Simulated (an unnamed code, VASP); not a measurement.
## BN in VASP and in the unnamed code

Contents of POSCAR:

```
BN
1.0
    0.0000000000      1.8048254650      1.7506807011
    1.8048254650      0.0000000000      1.7506807011
    1.8048254650      1.8048254650      0.0000000000
B N
1 1
Direct
    0.0000000000      0.0000000000      0.0000000000
    0.2500000000      0.2500000000      0.2500000000
```

The input INCAR.step1:

```
  PREC = Accurate
  ENCUT = 1460
  ISMEAR = 0
  SIGMA = 0.01
  LREAL = False
  LASPH = True
  NELM = 120
  NBANDS = 11
  GGA = PE
  ALGO = Normal
  EDIFF = 1E-5
  LWAVE = True
  LCHARG = False
  GGA_COMPAT = False
```

INCAR.step2

```
  PREC = Accurate
  ENCUT = 1460
  EDIFF = 1E-6
  ISMEAR = 0
  SIGMA = 0.01
  LREAL = False
  LASPH = True
  NELM = 120
  ALGO = Normal
  ISIF = 2
  LWAVE = False
  LCHARG = False
  METAGGA = R2SCAN
  LMIXTAU = True
  NBANDS = 11
  ISTART = 1
  GGA_COMPAT = False
```

Contents of KPOINTS:

```
Automatic mesh
0
Gamma
  12 12 12
```

Input for the unnamed code:

```yaml
crystal:
  lattice:
    - [0.0, 1.804825465, 1.7506807011]
    - [1.804825465, 0.0, 1.7506807011]
    - [1.804825465, 1.804825465, 0.0]
  atoms:
    - { symbol: B, position: [0.0, 0.0, 0.0] }
    - { symbol: "N", position: [0.25, 0.25, 0.25] }
kpoints:
  mp_grid: { grid: [12, 12, 12] }
  band_path:
    path:
      - [0.0, 0.0, 0.0]
      - [-0.5, -0.5, 0.0]
      - [-0.375, -0.375, 0.25]
      - [-0.375, 0.0, 0.375]
      - [0.0, 0.0, 0.5]
      - [-0.5, -0.25, 0.25]
    npoints: 1
hamiltonian:
  xc: r2scan
scf:
  occupations: { method: fixed }
  n_extra_bands: 4
output:
  forces: true
  stress: true
  eigenvalues: true
```

Change from the starting cell: uniaxial_z strain -3.0%.

Alike in both runs: task single point; functional r2SCAN; k mesh 12 × 12 × 12; no spin polarisation.

```csv
,VASP,unnamed code
version,VASP 6.6.1,unnamed code
potentials or method,"VASP PAW PBE potentials, release 64 (B_h, N_h)","plane waves, PAW"
plane-wave cutoff (eV),1460,500
occupations,"gaussian, width 0.01 eV",fixed
valence electrons in the cell,8,8
```

|  | VASP | unnamed code | unnamed code less VASP |
| --- | --- | --- | --- |
| gap on the k mesh at the Fermi level (eV) | 4.47 | 4.48 | +0.006 |
| pressure (GPa) | 12.1 | 12.6 | +0.52 |
| traceless stress, the component that is largest in VASP (GPa) | 12.98 | 12.95 | -0.038 |

VASP's potentials were made for PBE, not for r2SCAN.

Run times:

|  | VASP | unnamed code |
| --- | --- | --- |
| wall time | not given | 1.9 s |
| run on | 1 core | 2 threads |
| processor | Intel Xeon Platinum 8259CL (Skylake/Cascade Lake) | AMD EPYC 7R13 (Zen 3) |
| launch command | `mpirun -np 1 vasp_std > vasp.out` | `dft run input.yaml --threads 2 --pin off --max-ram 29491MiB --backend cpu --events-out ev --progress --plain --runs-dir out` |

Each run was timed once on a host shared with other jobs, which can slow it. A run may also have computed things that aren't shown. The unnamed code was a development build. These times show the scale of the cost.
